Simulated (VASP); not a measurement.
# H3WCl4 (R3) in VASP: further runs

The runs below take H3WCl4 through single point, with PBE.

Everything below comes from runs of VASP 6.6.1. Logs are shortened: lines on timing, memory, paths and dates and some standing lists are left out, and cuts for length are marked.

### Step 1. The cell of the first run

The structure is trigonal, space group R3 (No. 146). The conventional cell has a = 8.818 Å, b = 8.818 Å, c = 8.105 Å, α = 90.00°, β = 90.00°, γ = 120.00°. Within 2.7 Å of H (site symmetry 1) lie 1 W at 1.71 Å and 4 Cl at 2.32 to 2.65 Å. Within 2.3 Å of W (site symmetry 3) lie 3 H at 1.71 Å and 1 Cl at 2.21 Å. Within 2.9 Å of Cl (site symmetry 3) lie 1 W at 2.21 Å and 3 H at 2.65 Å. Within 3.2 Å of Cl (site symmetry 1) lie 3 H at 2.32 to 2.53 Å and 1 W at 2.41 Å and 2 Cl at 3.13 Å.

The cell was generated, and may not be a known phase.

### Step 2. Single point, PBE

INCAR

```
PREC = Accurate ; ENCUT = 500
EDIFF = 1E-6 ; ISMEAR = 0
SIGMA = 0.1 ; LREAL = F
LASPH = T ; NELM = 120
ALGO = Normal ; ISIF = 2
LWAVE = F ; LCHARG = F
GGA = PE ; NBANDS = 32
GGA_COMPAT = F
```

KPOINTS

```
Automatic mesh
0
Gamma
  3 3 3
```

POSCAR

```
H3WCl4
1.0
    4.4087563592      2.5453966708      2.7015741943
   -4.4087563592      2.5453966708      2.7015741943
    0.0000000000     -5.0907933416      2.7015741943
H W Cl
3 1 4
Direct
    0.0154673013      0.7591058748      0.6365598220
    0.7591058748      0.6365598220      0.0154673013
    0.6365598220      0.0154673013      0.7591058748
    0.7815308677      0.7815308677      0.7815308677
    0.0542841567      0.0542841567      0.0542841567
    0.7659205398      0.3625294962      0.6246019715
    0.3625294962      0.6246019715      0.7659205398
    0.6246019715      0.7659205398      0.3625294962
```

Potentials or basis: VASP PAW PBE potentials, release 64 (H, W_sv, Cl).

The run is started by

```
cat potpaw_PBE.64/H/POTCAR potpaw_PBE.64/W_sv/POTCAR potpaw_PBE.64/Cl/POTCAR > POTCAR
mpirun -np 1 vasp_std > vasp.out
```

OUTCAR:

```text
PREC = Accurate
   ENCUT = 500
   EDIFF = 1E-6
   ISMEAR = 0
   LREAL = F
   LASPH = T
   NELM = 120
   ISIF = 2
   GGA = PE

 ion  position               nearest neighbor table
   1  0.015  0.759  0.637-   4 1.71
   2  0.759  0.637  0.015-   4 1.71
   3  0.637  0.015  0.759-   4 1.71
   4  0.782  0.782  0.782-   3 1.71   1 1.71   2 1.71   5 2.21   6 2.41   7 2.41   8 2.41
   5  0.054  0.054  0.054-   4 2.21
   6  0.766  0.363  0.625-   4 2.41
   7  0.363  0.625  0.766-   4 2.41
   8  0.625  0.766  0.363-   4 2.41

  LATTYP: Found a trigonal (rhomboedric) cell.
 ALAT       =     5.7632178489
 COS(alpha) =    -0.1703940938

  Lattice vectors:

 A1 = (   4.4087563592,   2.5453966708,   2.7015741943)
 A2 = (  -4.4087563592,   2.5453966708,   2.7015741943)
 A3 = (   0.0000000000,  -5.0907933416,   2.7015741943)

Analysis of symmetry for initial positions (statically):
=====================================================================
 Subroutine PRICEL returns:
 Original cell was already a primitive cell.

 Routine SETGRP: Setting up the symmetry group for a
 trigonal (rhombohedral) supercell.

 Subroutine GETGRP returns: Found  3 space group operations
 (whereof  3 operations were pure point group operations)
 out of a pool of 12 trial point group operations.

The static configuration has the point symmetry C_3 .

Analysis of symmetry for dynamics (positions and initial velocities):
=====================================================================
 Subroutine PRICEL returns:
 Original cell was already a primitive cell.

 Routine SETGRP: Setting up the symmetry group for a
 trigonal (rhombohedral) supercell.

 Subroutine GETGRP returns: Found  3 space group operations
 (whereof  3 operations were pure point group operations)
 out of a pool of 12 trial point group operations.

The dynamic configuration has the point symmetry C_3 .

 Subroutine INISYM returns: Found  3 space group operations
 (whereof  3 operations are pure point group operations),
 and found     1 'primitive' translations

----------------------------------------------------------------------------------------

                                     Primitive cell

  volume of cell :     181.9029

  direct lattice vectors                    reciprocal lattice vectors
     4.408756359  2.545396671  2.701574194     0.113410667  0.065477679  0.123384852
    -4.408756359  2.545396671  2.701574194    -0.113410667  0.065477679  0.123384852
     0.000000000 -5.090793342  2.701574194     0.000000000 -0.130955358  0.123384852

  length of vectors
     5.763217849  5.763217849  5.763217849     0.179925339  0.179925339  0.179925339

  position of ions in fractional coordinates (direct lattice)
     0.015467301  0.759105875  0.636559822
     0.759105875  0.636559822  0.015467301
     0.636559822  0.015467301  0.759105875
     0.781530868  0.781530868  0.781530868
     0.054284157  0.054284157  0.054284157
     0.765920540  0.362529496  0.624601971
     0.362529496  0.624601971  0.765920540
     0.624601971  0.765920540  0.362529496

  ion indices of the primitive-cell ions
   primitive index   ion index
                 1           1
                 2           2
                 3           3
                 4           4
                 5           5
                 6           6
                 7           7
                 8           8

----------------------------------------------------------------------------------------

 KPOINTS: Automatic mesh

Automatic generation of k-mesh.
 Grid dimensions read from file:
 generate k-points for:    3    3    3

 Generating k-lattice:

  Cartesian coordinates                     Fractional coordinates (reciprocal lattice)
     0.037803556  0.021825893  0.041128284     0.333333333  0.000000000  0.000000000
    -0.037803556  0.021825893  0.041128284     0.000000000  0.333333333  0.000000000
     0.000000000 -0.043651786  0.041128284     0.000000000  0.000000000  0.333333333

  Length of vectors
     0.059975113  0.059975113  0.059975113

  Shift w.r.t. Gamma in fractional coordinates (k-lattice)
     0.000000000  0.000000000  0.000000000

 Subroutine IBZKPT returns following result:
 ===========================================

 Found      6 irreducible k-points:

 Following reciprocal coordinates:
            Coordinates               Weight
  0.000000  0.000000  0.000000      1.000000
  0.333333 -0.000000  0.000000      6.000000
  0.333333  0.333333  0.000000      6.000000
 -0.333333  0.333333  0.000000      6.000000
  0.333333  0.333333  0.333333      2.000000
 -0.333333  0.333333  0.333333      6.000000
   k-points           NKPTS =      6   k-points in BZ     NKDIM =      6   number of bands    NBANDS=     32
   number of dos      NEDOS =    301   number of ions     NIONS =      8
   total plane-waves  NPLWV =  74088
   dimension x,y,z NGX =    42 NGY =   42 NGZ =   42
   dimension x,y,z NGXF=    84 NGYF=   84 NGZF=   84
   ions per type =               3   1   4
   NGX,Y,Z   is equivalent  to a cutoff of  12.12, 12.12, 12.12 a.u.
   NGXF,Y,Z  is equivalent  to a cutoff of  24.23, 24.23, 24.23 a.u.
 SYSTEM =  unknown system
   PREC   = accura    normal or accurate (medium, high low for compatibility)
   ISTART =      0    job   : 0-new  1-cont  2-samecut
   ICHARG =      2    charge: 1-file 2-atom 10-const
   ISPIN  =      1    spin polarized calculation?
   LNONCOLLINEAR =      F non collinear calculations
   LSORBIT =      F    spin-orbit coupling
   LASPH  =      T    aspherical Exc in radial PAW
   ENCUT  =  500.0 eV  36.75 Ry    6.06 a.u.  10.51 10.51 10.51*2*pi/ulx,y,z
   NELM   =    120;   NELMIN=  2; NELMDL= -5     # of ELM steps
   EDIFF  = 0.1E-05   stopping-criterion for ELM
   LREAL  =      F    real-space projection
   EDIFFG = 0.1E-04   stopping-criterion for IOM
   NSW    =      0    number of steps for IOM
   IBRION =     -1    ionic relax: 0-MD 1-quasi-New 2-CG
   NFREE  =      0    steps in history (QN), initial steepest desc. (CG)
   ISIF   =      2    stress and relaxation
   ISYM   =      2    0-nonsym 1-usesym 2-fastsym
   POTIM  = 0.5000    time-step for ionic-motion
   TEBEG  =    0.0;   TEEND  =   0.0 temperature during run
   PSTRESS=    0.0 pullay stress
   NELECT =      45.0000    total number of electrons
   NUPDOWN=      -1.0000    fix difference up-down
   EMIN   =  10.00;   EMAX   =-10.00  energy-range for DOS
   EFERMI =   0.00;   METHOD = LEGACY
   ISMEAR =     0;   SIGMA  =   0.10  broadening in eV -4-tet -1-fermi 0-gaus
   EFERMI_NEDOS =   21; number of points for ismear=-14 and -15
   IALGO  =     38    algorithm
   IMIX   =      4    mixing-type and parameters
     AMIX     =   0.40;   BMIX     =  1.00
     AMIX_MAG =   1.60;   BMIX_MAG =  1.00
  volume/ion in A,a.u.               =      22.74       153.44
  Fermi-wavevector in a.u.,A,eV,Ry     =   1.027699  1.942069 14.369989  1.056164
  Thomas-Fermi vector in A             =   2.161657
   LORBIT       =      0    0 simple, 1 ext, 2 COOP (PROOUT), +10 PAW based schemes
   GGA     = PE    functional components
   LHFCALC =     F    Hartree Fock is set to
   AEXX    =    0.0000 exact exchange contribution
   IVDW    =     0    specifies the selected vdW correction
   LEPSILON=     F    determine dielectric tensor
   LRPA    =     F    only Hartree local field effects (RPA)
 non-spin polarized calculation
 Gauss-broadening in eV      SIGMA  =   0.10
  energy-cutoff  :      500.00
  volume of cell :      181.90
 maximum number of plane-waves:      4632
 NGX is ok and might be reduce to    42

 number of electron      45.0000019 magnetization

 Free energy of the ion-electron system (eV)
  ---------------------------------------------------
  ext. energy  EPLUGINS =         0.00000000
  ---------------------------------------------------
  free energy    TOTEN  =       -31.22766061 eV

  energy without entropy =      -31.18583005  energy(sigma->0) =      -31.20674533

 E-fermi :  -0.7554     XC(G=0):  -7.3429

 val. band max:       -0.7658662484   @ k =  -0.3333   0.3333   0.0000
 cond. band min:      -0.6841977802   @ k =   0.3333   0.3333   0.0000
 fundamental gap:      0.0816684682
 Fermi energy:        -0.7553944334

 k-point     1 :       0.0000    0.0000    0.0000
  band No.  band energies     occupation
      1     -74.8742      2.00000
      2     -39.3026      2.00000
      3     -38.9474      2.00000
      4     -38.9474      2.00000
      5     -15.8594      2.00000
      6     -15.0842      2.00000
[... 24 lines left out ...]
     31       7.9049      0.00000
     32       7.9049      0.00000

 k-point     2 :       0.3333   -0.0000    0.0000
  band No.  band energies     occupation
      1     -74.8742      2.00000
      2     -39.3026      2.00000
      3     -38.9475      2.00000
      4     -38.9474      2.00000
      5     -15.8217      2.00000
      6     -15.0567      2.00000
[... 24 lines left out ...]
     31       7.8354      0.00000
     32       8.3935      0.00000

 k-point     3 :       0.3333    0.3333    0.0000
  band No.  band energies     occupation
      1     -74.8742      2.00000
      2     -39.3026      2.00000
      3     -38.9476      2.00000
      4     -38.9475      2.00000
      5     -15.7942      2.00000
      6     -15.0046      2.00000
[... 24 lines left out ...]
     31       7.7493      0.00000
     32       8.5410      0.00000

 k-point     4 :      -0.3333    0.3333    0.0000
  band No.  band energies     occupation
      1     -74.8742      2.00000
      2     -39.3026      2.00000
      3     -38.9476      2.00000
      4     -38.9475      2.00000
      5     -15.8017      2.00000
      6     -15.0085      2.00000
[... 24 lines left out ...]
     31       7.7308      0.00000
     32       8.5184      0.00000

 k-point     5 :       0.3333    0.3333    0.3333
  band No.  band energies     occupation
      1     -74.8742      2.00000
      2     -39.3027      2.00000
      3     -38.9476      2.00000
      4     -38.9475      2.00000
      5     -15.7764      2.00000
      6     -14.9261      2.00000
[... 24 lines left out ...]
     31       7.8251      0.00000
     32       8.1479      0.00000

 k-point     6 :      -0.3333    0.3333    0.3333
  band No.  band energies     occupation
      1     -74.8742      2.00000
      2     -39.3027      2.00000
      3     -38.9476      2.00000
      4     -38.9475      2.00000
      5     -15.7810      2.00000
      6     -14.9488      2.00000
[... 24 lines left out ...]
     31       7.7323      0.00000
     32       8.6719      0.00000

------------------------ aborting loop because EDIFF is reached ----------------------------------------

  FORCE on cell =-STRESS in cart. coord.  units (eV):
  Direction    XX          YY          ZZ          XY          YZ          ZX
  --------------------------------------------------------------------------------------
  -------------------------------------------------------------------------------------
  Total        1.9286474      1.9286474     -0.4591043      0.0000001      0.0000000      0.0000000
  in kB       16.9872747     16.9872747     -4.0437303      0.0000005      0.0000000      0.0000000
  external PRESSURE =       9.9769397 kB  Pullay stress =       0.0000000 kB

 VOLUME and BASIS-vectors are now :
 -----------------------------------------------------------------------------
  energy-cutoff  :      500.00
  volume of cell :      181.90
      direct lattice vectors                 reciprocal lattice vectors
     4.408756359  2.545396671  2.701574194     0.113410667  0.065477679  0.123384852
    -4.408756359  2.545396671  2.701574194    -0.113410667  0.065477679  0.123384852
     0.000000000 -5.090793342  2.701574194     0.000000000 -0.130955358  0.123384852

 POSITION                                       TOTAL-FORCE (eV/Angst)
 -----------------------------------------------------------------------------------
     -3.27852     -1.26900      3.81228         0.102979      0.177723     -0.061162
      0.54028      3.47378      3.81228         0.102423     -0.178043     -0.061162
      2.73825     -2.20478      3.81228        -0.205402      0.000321     -0.061162
      0.00000      0.00000      6.33409         0.000000     -0.000000     -0.021797
      0.00000      0.00000      0.43996         0.000000      0.000000     -0.106211
      1.77845     -0.30737      4.73600        -0.017076     -0.014827      0.103831
     -1.15541     -1.38650      4.73600        -0.004302      0.022201      0.103831
     -0.62304      1.69387      4.73600         0.021378     -0.007375      0.103831
 -----------------------------------------------------------------------------------
    total drift:                                0.000000     -0.000000     -0.000591

  FREE ENERGIE OF THE ION-ELECTRON SYSTEM (eV)
  ---------------------------------------------------
  free  energy   TOTEN  =       -31.2276606127 eV

  energy  without entropy=      -31.1858300488  energy(sigma->0) =      -31.20674533
```

Run time: 60 s. Hardware: 1 thread of Intel Xeon 8481C, shared host; peak memory 0.26 GiB.

What came out:

| Quantity | Value |
| --- | --- |
| Free energy | -31.2277 eV |
| Pressure | 1.0 GPa |
| Largest force | 0.214 eV/Å |
| Band gap on the k mesh | zero (an odd number of electrons rules out a gap without spin polarisation) |

Forces on the atoms (eV/Å):
```
H    0.103  0.178 -0.061
H    0.102 -0.178 -0.061
H   -0.205  0.000 -0.061
W    0.000  0.000 -0.022
Cl   0.000  0.000 -0.106
Cl  -0.017 -0.015  0.104
Cl  -0.004  0.022  0.104
Cl   0.021 -0.007  0.104
```

Levels at points of the mesh, in eV from the Fermi level:
```tsv
k point	band 20	band 21	band 22	band 23	band 24	band 25	band 26	band 27
(0.00, 0.00, 0.00)	-1.10	-0.55	-0.50	-0.50	1.76	1.76	4.52	5.74
```

Caveat: the k points lie up to 0.38 Å⁻¹ apart, too coarse for converged energies and pressures of a metal; spin-orbit coupling is left out, which moves the levels of the heavy elements; an odd number of electrons without spin polarisation forces a metal; a magnetic or distorted state may lie lower.

### Step 3. Single point, PBE

This run uses another cell than the first one, of 25.13 Å³/atom.

INCAR

```
SYSTEM = H3WCl4
  ALGO = Fast
  EDIFF = 1E-6
  ENCUT = 520
  GGA = PE
  ISIF = 2
  ISMEAR = 0
  LASPH = .TRUE.
  LCHARG = .FALSE.
  LREAL = .FALSE.
  LWAVE = .FALSE.
  NBANDS = 32
  NELM = 80
  PREC = Accurate
  SIGMA = 0.1
```

KPOINTS

```
k-points
0
G
  6 6 6
  0 0 0
```

POSCAR

```
H3WCl4
1.0
    4.8933913295      2.8252008013      2.4237672150
   -4.8933913295      2.8252008013      2.4237672150
    0.0000000000     -5.6504016027      2.4237672150
H W Cl
3 1 4
Direct
    0.0030645452      0.7500450696      0.6646598825
    0.7500450696      0.6646598825      0.0030645452
    0.6646598825      0.0030645452      0.7500450696
    0.7811537774      0.7811537774      0.7811537774
    0.0833139497      0.0833139497      0.0833139497
    0.7243443295      0.3583361376      0.6350823385
    0.3583361376      0.6350823385      0.7243443295
    0.6350823385      0.7243443295      0.3583361376
```

Potentials or basis: VASP PAW PBE potentials, release 64 (H, W_sv, Cl).

The run is started by

```
cat potpaw_PBE.64/H/POTCAR potpaw_PBE.64/W_sv/POTCAR potpaw_PBE.64/Cl/POTCAR > POTCAR
mpirun -np 1 vasp_std > vasp.out
```

Run time: 9.3 min. Hardware: 1 thread of Oxide Virtual Turin-like, shared host; peak memory 0.41 GiB.

Results (log left out):

```yaml
Free_energy: -31.3984 eV
Pressure: 0.0 GPa
Largest_force: 0.009 eV/Å
Band_gap_on_the_k_mesh: zero (an odd number of electrons rules out a gap without spin polarisation)
```

Forces in eV/Å, atoms in the order of the input:
```
H    0.006  0.005  0.004
H    0.002 -0.008  0.004
H   -0.008  0.003  0.004
W    0.000  0.000  0.001
Cl   0.000  0.000 -0.007
Cl  -0.003  0.002 -0.002
Cl   0.003  0.002 -0.002
Cl   0.000 -0.004 -0.002
```

Levels at points of the mesh, in eV from the Fermi level:
| k point | band 18 | band 19 | band 20 | band 21 | band 22 | band 23 | band 24 | band 25 | band 26 | band 27 |
| --- | --- | --- | --- | --- | --- | --- | --- | --- | --- | --- |
| (0.00, 0.00, 0.00) | -1.23 | -1.23 | -1.12 | -0.52 | -0.52 | -0.46 | 1.85 | 1.85 | 4.43 | 5.94 |
| (0.50, 0.00, 0.00) | -1.30 | -1.19 | -1.03 | -0.82 | -0.44 | 0.00 | 1.76 | 2.00 | 4.77 | 5.13 |
| (0.50, 0.50, 0.00) | -1.48 | -1.35 | -1.02 | -0.68 | -0.24 | 0.06 | 1.94 | 2.21 | 4.70 | 5.20 |
| (0.50, 0.50, 0.50) | -1.32 | -1.32 | -0.98 | -0.40 | -0.12 | -0.12 | 2.13 | 2.13 | 4.83 | 4.83 |

Caveat: spin-orbit coupling is left out, which moves the levels of the heavy elements; an odd number of electrons without spin polarisation forces a metal; a magnetic or distorted state may lie lower.

### Step 4. Single point, PBE

This run uses another cell than the first one, of 25.13 Å³/atom.

INCAR

```
PREC = Accurate ; ENCUT = 520
EDIFF = 1E-6 ; ISMEAR = 0
SIGMA = 0.2 ; LREAL = False
LASPH = True ; NELM = 60
ALGO = Fast ; ISIF = 2
LWAVE = False ; LCHARG = False
GGA = PE ; NBANDS = 32
```

KPOINTS

```
Automatic mesh
0
Gamma
  6 6 6
```

POSCAR is that of step 3.

The run is started by

```
cat potpaw_PBE.64/H/POTCAR potpaw_PBE.64/W_sv/POTCAR potpaw_PBE.64/Cl/POTCAR > POTCAR
mpirun -np 1 vasp_std > vasp.out
```

It took 8.7 min on 1 thread of Oxide Virtual Turin-like, shared host; peak memory 0.42 GiB.

Results (log left out):

- Free energy: -31.4479 eV
- Pressure: 0.0 GPa
- Largest force: 0.015 eV/Å
- Band gap on the k mesh: zero (an odd number of electrons rules out a gap without spin polarisation)

Forces in eV/Å, atoms in the order of the input:
```
H   -0.003 -0.005  0.000
H   -0.003  0.005  0.000
H    0.006  0.000  0.000
W    0.000  0.000  0.015
Cl   0.000  0.000 -0.004
Cl   0.001  0.006 -0.004
Cl   0.004 -0.004 -0.004
Cl  -0.005 -0.002 -0.004
```

Levels at points of the mesh, in eV from the Fermi level:
| k point | band 20 | band 21 | band 22 | band 23 | band 24 | band 25 | band 26 | band 27 |
| --- | --- | --- | --- | --- | --- | --- | --- | --- |
| (0.00, 0.00, 0.00) | -1.13 | -0.52 | -0.52 | -0.47 | 1.85 | 1.85 | 4.43 | 5.94 |
| (0.50, 0.00, 0.00) | -1.04 | -0.83 | -0.45 | -0.01 | 1.75 | 1.99 | 4.76 | 5.12 |
| (0.50, 0.50, 0.00) | -1.03 | -0.69 | -0.25 | 0.06 | 1.93 | 2.20 | 4.69 | 5.19 |
| (0.50, 0.50, 0.50) | -0.99 | -0.41 | -0.12 | -0.12 | 2.12 | 2.12 | 4.82 | 4.82 |

Caveat: spin-orbit coupling is left out, which moves the levels of the heavy elements; an odd number of electrons without spin polarisation forces a metal; a magnetic or distorted state may lie lower.

### Step 5. Summary

```csv
cell,k mesh,cutoff (eV),smearing,gap on the mesh (eV),pressure (GPa),largest force (eV/Å)
"a = 5.763 Å, angles 99.8°, 8 atoms, atomic positions A",3 × 3 × 3,500,gaussian 0.1 eV,none,1.0,0.21
"a = 6.148 Å, angles 105.5°, 8 atoms, atomic positions B",6 × 6 × 6,520,gaussian 0.1 eV,none,0.0,0.01
"a = 6.148 Å, angles 105.5°, 8 atoms, atomic positions B",6 × 6 × 6,520,gaussian 0.2 eV,none,0.0,0.02
```

Alike in all rows: task single point; level PBE; potentials or basis VASP PAW PBE potentials, release 64 (H, W_sv, Cl); no spin polarisation.

Caveats: some runs use coarse meshes; spin-orbit coupling is left out, which moves the levels of the heavy elements; an odd number of electrons without spin polarisation forces a metal; a magnetic or distorted state may lie lower.

Total energies depend on the potentials used, so only differences within one code and one set of settings carry meaning.

The gap in the log of VASP goes by the Fermi energy; the results here count the filled bands.